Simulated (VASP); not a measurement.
# ZrC: single point with PBE

The system is ZrC.

```
Zr C
1.0
     0.00000    2.33052    2.33052
     2.33052    0.00000    2.33052
     2.33052    2.33052    0.00000
Zr C
1 1
Direct
  0.50000 0.50000 0.50000
  0.00000 0.00000 0.00000
```

- Program: VASP 6.6.1
- Task: single point
- Functional: PBE
- Potentials or basis: VASP PAW PBE potentials, release 64 (Zr_sv, C)
- Cutoff: 600 eV
- k mesh: 16 × 16 × 16
- Occupations: gaussian, width 0.1 eV
- Spin: no spin polarisation

- Pressure: 7.4 GPa
- Band gap on the k mesh: zero (bands 8 and 9 overlap by 1.32 eV)

Levels at points of the mesh, in eV from the Fermi level:
| k point | band 6 | band 7 | band 8 | band 9 | band 10 | band 11 |
| --- | --- | --- | --- | --- | --- | --- |
| (0.00, 0.00, 0.00) | 0.95 | 0.95 | 0.95 | 1.11 | 1.11 | 1.11 |
| (0.50, 0.00, 0.00) | -5.38 | -3.01 | -3.01 | 4.65 | 4.65 | 5.50 |
| (0.50, 0.50, 0.00) | -2.01 | -1.83 | 0.10 | 0.10 | 4.60 | 5.86 |

It took 79 s on 1 thread of Intel Xeon 8481C (shared host), peak memory 0.21 GiB.

Caveat: the cell stands under pressure.
